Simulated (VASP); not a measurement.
Wanted: the native input for a VASP 6.6.1 run.

```yaml
Task: single point
Functional: PBE
Potentials_or_basis: VASP PAW PBE potentials, release 64 (Li_sv, Nb_sv, O)
Cutoff: 520 eV
k_mesh: 6 × 6 × 6
Occupations: gaussian, width 0.05 eV
Spin: no spin polarisation
Dipole_correction: no
Further_INCAR_settings: ALGO = Normal; EDIFF = 1e-07; NBANDS = 45
```

The structure of LiNbO3 lies in POSCAR:

```
LiNbO3
1.0
    2.6115267350      1.5077656635      4.5218333333
   -2.6115267350      1.5077656635      4.5218333333
    0.0000000000     -3.0155313268      4.5218333334
Li Nb O
2 2 6
Direct
    0.2500000000      0.2500000000      0.2500000000
    0.7500000000      0.7500000000      0.7500000000
    0.0000000000      0.0000000000      0.0000000000
    0.5000000000      0.5000000000      0.5000000000
    0.1303353734      0.3696646266      0.7500000000
    0.7500000000      0.1303353734      0.3696646266
    0.3696646266      0.7500000000      0.1303353734
    0.8696646266      0.6303353734      0.2500000000
    0.2500000000      0.8696646266      0.6303353734
    0.6303353734      0.2500000000      0.8696646266
```

The input as run:

INCAR

```
ALGO     = Normal         # electronic algorithm
EDIFF    = 1E-7           # SCF threshold, eV
ENCUT    = 520            # plane-wave cutoff, eV
GGA      = PE             # functional
ISIF     = 2              # what is computed and relaxed
ISMEAR   = 0              # smearing method
LASPH    = T              # aspherical terms in the spheres
LCHARG   = F              # write CHGCAR
LREAL    = F              # projectors in reciprocal space
LWAVE    = F              # write WAVECAR
NBANDS   = 45             # bands
NELM     = 60             # most SCF steps
PREC     = Accurate       # precision mode
SIGMA    = 0.05           # smearing width, eV
```

KPOINTS

```
k-points
0
Gamma
  6 6 6
```

Potentials or basis: VASP PAW PBE potentials, release 64 (Li_sv, Nb_sv, O).

Launch:

```console
$ cat potpaw_PBE.64/Li_sv/POTCAR potpaw_PBE.64/Nb_sv/POTCAR potpaw_PBE.64/O/POTCAR > POTCAR
$ mpirun -np 1 vasp_std > vasp.out
```

It gave:

```yaml
Largest_force: 0.079 eV/Å
Band_gap_on_the_k_mesh: 2.56 eV (least direct gap 2.64 eV)
```

It took 3.2 min on 1 thread of AMD EPYC 9R14 (Zen 4) (shared host), peak memory 0.27 GiB.
